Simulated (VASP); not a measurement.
Write the native input for VASP 6.6.1 that does the following.

| Property | Result |
| --- | --- |
| Task | relaxation of cell and atoms |
| Functional | LDA |
| Potentials or basis | VASP PAW LDA potentials, release 64 (Cu) |
| Cutoff | 600 eV |
| k mesh | 20 × 20 × 20 |
| Occupations | fermi-dirac, width 0.15 eV |
| Spin | no spin polarisation |
| Target pressure | 22 GPa |
| Dipole correction | no |
| Further INCAR settings | ALGO = Normal; EDIFF = 1e-07; IBRION = 2; EDIFFG = -0.001; NSW = 80; ISIF = 3 |

The structure of Cu lies in POSCAR:

```
Cu
1.0
    0.0000000000      1.7295297641      1.7295297641
    1.7295297641      0.0000000000      1.7295297641
    1.7295297641      1.7295297641      0.0000000000
Cu
1
Direct
    0.0000000000      0.0000000000      0.0000000000
```

One way to write it, as run:

INCAR

```
PREC = Accurate ; ENCUT = 600
EDIFF = 1E-7 ; ISMEAR = -1
SIGMA = 0.15 ; LREAL = False
LASPH = True ; NELM = 120
ALGO = Normal ; ISIF = 3
LWAVE = False ; LCHARG = False
GGA = CA ; IBRION = 2
NSW = 80 ; EDIFFG = -0.001
PSTRESS = 220.0 ; GGA_COMPAT = False
NELMIN = 4
```

KPOINTS

```
regular mesh
0
Gamma
  20 20 20
```

Potentials or basis: VASP PAW LDA potentials, release 64 (Cu).

Launch:

```bash
$ cat potpaw_LDA.64/Cu/POTCAR > POTCAR
$ mpirun -np 1 vasp_std > vasp.out
```

It gave:

* Relaxed volume: 9.96 Å³/atom
* Relaxed cell: a = 2.415 Å, b = 2.415 Å, c = 2.415 Å, α = 60.00°, β = 60.00°, γ = 60.00°
* Space group after relaxing (to 0.1 Å): Fm-3m (No. 225)
* Energy change on relaxing (the run minimises the enthalpy): +40.5 meV/atom
* Ionic steps: 5
* Pressure after relaxing: 22.0 GPa
* Band gap on the k mesh: zero (an odd number of electrons rules out a gap without spin polarisation)

Caveat: the cell is relaxed towards a set pressure, so the run minimises the enthalpy, not the energy.

Run time: 66 s on 1 thread of Intel Xeon 8481C, with other jobs on the host, peak memory 0.15 GiB.
